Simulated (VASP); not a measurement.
Pt:

```
Pt
1.0
     0.00000    1.96090    1.96090
     1.96090    0.00000    1.96090
     1.96090    1.96090    0.00000
Pt
1
Direct
  0.00000 0.00000 0.00000
```

| Item | Value |
| --- | --- |
| Program | VASP 6.6.1 |
| Task | relaxation of cell and atoms |
| Functional | r2SCAN |
| Potentials or basis | VASP PAW PBE potentials, release 64 (Pt) |
| Cutoff | 600 eV |
| k mesh | 20 × 20 × 20 |
| Occupations | methfessel-paxton, width 0.1 eV |
| Spin | no spin polarisation |

At the start: pressure 4.7 GPa; volume 15.08 Å³/atom.

Q: Where does the relaxation end?

A: Over 3 steps the energy falls by 3.5 meV/atom and the volume is 15.33 Å³/atom (+1.7 %); space group Fm-3m (No. 225, to 0.1 Å) before and after.

The path:
| step | energy change (eV) | largest force (eV/Å) | pressure (GPa) | volume (Å³) |
| --- | --- | --- | --- | --- |
| 1 | 0.0000 | 0.0000 | 4.70 | 15.08 |
| 2 | 0.0239 | 0.0000 | -11.29 | 16.07 |
| 3 | -0.0035 | 0.0000 | -0.06 | 15.33 |

Final structure:
```
Pt
1.0
     0.00000    1.97178    1.97178
     1.97178    0.00000    1.97178
     1.97178    1.97178    0.00000
Pt
1
Cartesian
  0.0000 0.0000 0.0000
```

Caveat: the PAW data sets were made with another functional, which shifts forces and pressure a little.

Timing: the r2SCAN cell relaxation behind this took 5 min (wall time) on one MPI rank of AMD EPYC 9R14 (Zen 4). The command was `mpirun -np 1 vasp_std > vasp.out`. The host was shared with other jobs.
